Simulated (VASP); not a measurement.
KMgF3:

```
K Mg F
1.0
     4.05419    0.00000    0.00000
     0.00000    4.05419    0.00000
     0.00000    0.00000    4.05419
K Mg F
1 1 3
Direct
  0.50000 0.50000 0.50000
  0.00000 0.00000 0.00000
  0.50000 0.00000 0.00000
  0.00000 0.50000 0.00000
  0.00000 0.00000 0.50000
```

- Program: VASP 6.6.1
- Task: relaxation of cell and atoms
- Functional: r2SCAN
- Potentials or basis: VASP PAW PBE potentials, release 64 (K_sv, Mg, F)
- Cutoff: 600 eV
- k mesh: 6 × 6 × 6
- Occupations: gaussian, width 0.02 eV
- Spin: no spin polarisation

At the start: pressure -4.5 GPa; volume 13.33 Å³/atom.

**Question.** How do energy, volume and symmetry change on relaxing?

**Answer.** Over 3 steps the energy falls by 12.5 meV/atom and the volume is 12.49 Å³/atom (-6.3 %); space group Pm-3m (No. 221, to 0.1 Å) before and after.

Step by step:
| step | energy change (eV) | largest force (eV/Å) | pressure (GPa) | volume (Å³) |
| --- | --- | --- | --- | --- |
| 1 | 0.0000 | 0.0000 | -4.50 | 66.64 |
| 2 | -0.0609 | 0.0000 | -0.81 | 63.09 |
| 3 | -0.0625 | 0.0000 | 0.00 | 62.46 |

Final structure:
```cif
data_structure
_symmetry_space_group_name_H-M 'P 1'
_symmetry_Int_Tables_number 1
_cell_length_a 3.9676
_cell_length_b 3.9676
_cell_length_c 3.9676
_cell_angle_alpha 90.000
_cell_angle_beta 90.000
_cell_angle_gamma 90.000
_cell_volume 62.46
loop_
_atom_site_label
_atom_site_type_symbol
_atom_site_fract_x
_atom_site_fract_y
_atom_site_fract_z
_atom_site_occupancy
K1 K 0.50000 0.50000 0.50000 1
Mg1 Mg 0.00000 0.00000 0.00000 1
F1 F 0.50000 0.00000 0.00000 1
F2 F 0.00000 0.50000 0.00000 1
F3 F 0.00000 0.00000 0.50000 1
```

Caveat: the PAW data sets were made with another functional, which shifts forces and pressure a little.

The r2SCAN cell relaxation behind this (5 atoms in its input) took 3.7 min of wall time on one MPI rank of Intel Xeon Platinum 8375C (Ice Lake). The command was `mpirun -np 1 vasp_std > vasp.out`. The host was shared with other jobs.
